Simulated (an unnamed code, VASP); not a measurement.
## Two plane-wave programs on CaO

POSCAR

```
CaO
1.0
    2.9029088165      0.0000000000      0.0000000000
    0.0000000000      2.9029088165      0.0000000000
    0.0000000000      0.0000000000      2.9029088165
Ca O
1 1
Direct
    0.0000000000      0.0000000000      0.0000000000
    0.5000000000      0.5000000000      0.5000000000
```

File INCAR.step1:

```
SYSTEM = CaO
PREC = Accurate
ENCUT = 1480
ISMEAR = 0
SIGMA = 0.05
LREAL = .FALSE.
LASPH = .TRUE.
NELM = 120
NBANDS = 15
GGA = PE
ALGO = Normal
EDIFF = 1E-5
LWAVE = .TRUE.
LCHARG = .FALSE.
GGA_COMPAT = .FALSE.
```

Contents of INCAR.step2:

```
SYSTEM = CaO
PREC = Accurate
ENCUT = 1480
EDIFF = 1E-6
ISMEAR = 0
SIGMA = 0.05
LREAL = .FALSE.
LASPH = .TRUE.
NELM = 120
ALGO = Normal
ISIF = 2
LWAVE = .FALSE.
LCHARG = .FALSE.
METAGGA = R2SCAN
LMIXTAU = .TRUE.
NBANDS = 15
ISTART = 1
GGA_COMPAT = .FALSE.
```

The input KPOINTS:

```
Automatic mesh
0
G
  8 8 8
  0 0 0
```

Input for the unnamed code:

```yaml
crystal:
  lattice:
    - [2.9029088165, 0.0, 0.0]
    - [0.0, 2.9029088165, 0.0]
    - [0.0, 0.0, 2.9029088165]
  atoms:
    - { symbol: Ca, position: [0.0, 0.0, 0.0] }
    - { symbol: O, position: [0.5, 0.5, 0.5] }
basis:
  ecutwfc: 500
  ecutrho_ratio: 4
kpoints:
  mp_grid: { grid: [8, 8, 8] }
hamiltonian:
  xc: r2scan
scf:
  occupations: { method: gaussian, width: 0.05 }
output:
  forces: true
  stress: true
  eigenvalues: true
```

Alike in both runs: task single point; functional r2SCAN; k mesh 8 × 8 × 8; occupations gaussian, width 0.05 eV; no spin polarisation.

```csv
,VASP,unnamed code
version,VASP 6.6.1,unnamed code
potentials or method,"VASP PAW PBE potentials, release 64 (Ca_sv, O_h)","scalar-relativistic, plane waves, PAW"
plane-wave cutoff (eV),1480,500
valence electrons in the cell,16,16
```

VASP gave:

| Item | Value |
| --- | --- |
| gap on the k mesh at the Fermi level (eV) | 3.28 |
| least direct gap on the mesh (eV) | 3.58 |
| pressure (GPa) | 1.1 |

Q: Estimate the unnamed code's values.

A: gap on the k mesh at the Fermi level (eV): 3.28; least direct gap on the mesh (eV): 3.58; pressure (GPa): 0.0.

VASP's potentials were made for PBE, not for r2SCAN. The functional is the same, so the differences come from potentials, cutoffs and numerics.

How long it took:

|  | unnamed code | VASP |
| --- | --- | --- |
| wall time | 1.2 s | not given |
| run on | 2 threads | 1 core |
| processor | Arm Neoverse V1 | AMD EPYC 9R45 (Zen 5) |
| launch command | `dft run input.yaml --threads 2 --pin off --max-ram 2662MiB --backend cpu --events-out ev --progress --plain --runs-dir out` | `mpirun -np 1 vasp_std > vasp.out` |

Each run was timed once on a shared host, so it is rough. A run may also have computed things that aren't shown. The unnamed code was a development build. These times show the scale of the cost.
